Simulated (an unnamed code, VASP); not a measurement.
**Ag in VASP and in the unnamed code**

File INCAR:

```
  PREC = Accurate
  ENCUT = 470
  EDIFF = 1E-8
  ISMEAR = -1
  SIGMA = 0.05
  LREAL = F
  LASPH = T
  NELM = 120
  ALGO = Normal
  ISIF = 2
  LWAVE = F
  LCHARG = F
  GGA = PS
  LEFG = T
  NBANDS = 26
  GGA_COMPAT = F
```

File KPOINTS:

```
regular mesh
0
Gamma
  12 12 7
```

Contents of POSCAR:

```
Ag
1.0
    2.9222991408      0.0000000000      0.0000000000
   -1.4611495704      2.5307852934      0.0000000000
    0.0000000000      0.0000000000      4.7016618100
Ag
2
Direct
    0.2333333333      0.6166666667      0.1750000000
    0.7666666667      0.3833333333      0.8250000000
```

Input for the unnamed code:

```yaml
crystal:
  lattice:
    - [2.9222991408, 0.0, 0.0]
    - [-1.4611495704, 2.5307852934, 0.0]
    - [0.0, 0.0, 4.70166181]
  atoms:
    - { symbol: Ag, position: [0.2333333333, 0.6166666667, 0.175] }
    - { symbol: Ag, position: [0.7666666667, 0.3833333333, 0.825] }
kpoints:
  mp_grid: { grid: [12, 12, 7] }
scf:
  occupations: { method: fermi_dirac, width: 0.05 }
hamiltonian:
  xc: pbesol
  pseudopotentials: { kind: paw }
output:
  forces: true
  stress: true
  eigenvalues: true
  efg: { contact_densities: true }
  populations: true
```

Change from the starting cell: shortest bond scaled by 0.7, PAW files.

Alike in both runs: task electric field gradients; functional PBEsol; k mesh 12 × 12 × 7; occupations fermi-dirac, width 0.05 eV; no spin polarisation.

|  | VASP | unnamed code |
| --- | --- | --- |
| version | VASP 6.6.1 | unnamed code |
| potentials or method | VASP PAW PBE potentials, release 64 (Ag_sv_GW) | PAW with the unnamed code's default frozen-core files, scalar-relativistic |
| plane-wave cutoff (eV) | 470 | 420 |
| valence electrons in the cell | 38 | 38 |

```tsv
	VASP	unnamed code	unnamed code less VASP
rms of the force components (eV/Å)	8.921	8.885	-0.0367
size of Vzz on the site where it differs most (V/Å²)	29.8	29.4	-0.40
```

VASP's potentials were made for PBE, not for PBEsol. Atom by atom the forces differ by 0.037 eV/Å (rms over components).

Cost of the runs:

|  | VASP | unnamed code |
| --- | --- | --- |
| wall time | not given | 11 s |
| run on | 1 core | 1 thread |
| processor | Intel Xeon 6975P-C (Granite Rapids) | Arm Neoverse V2 |
| launch command | `mpirun -np 1 vasp_std > vasp.out` | `dft run input.yaml --threads 1 --pin off --max-ram 2048MiB --backend cpu --events-out ev --progress --plain --runs-dir out` |

Each run was timed once on a shared host, so it is rough. A time includes anything else that the run computed. The unnamed code was a development build.
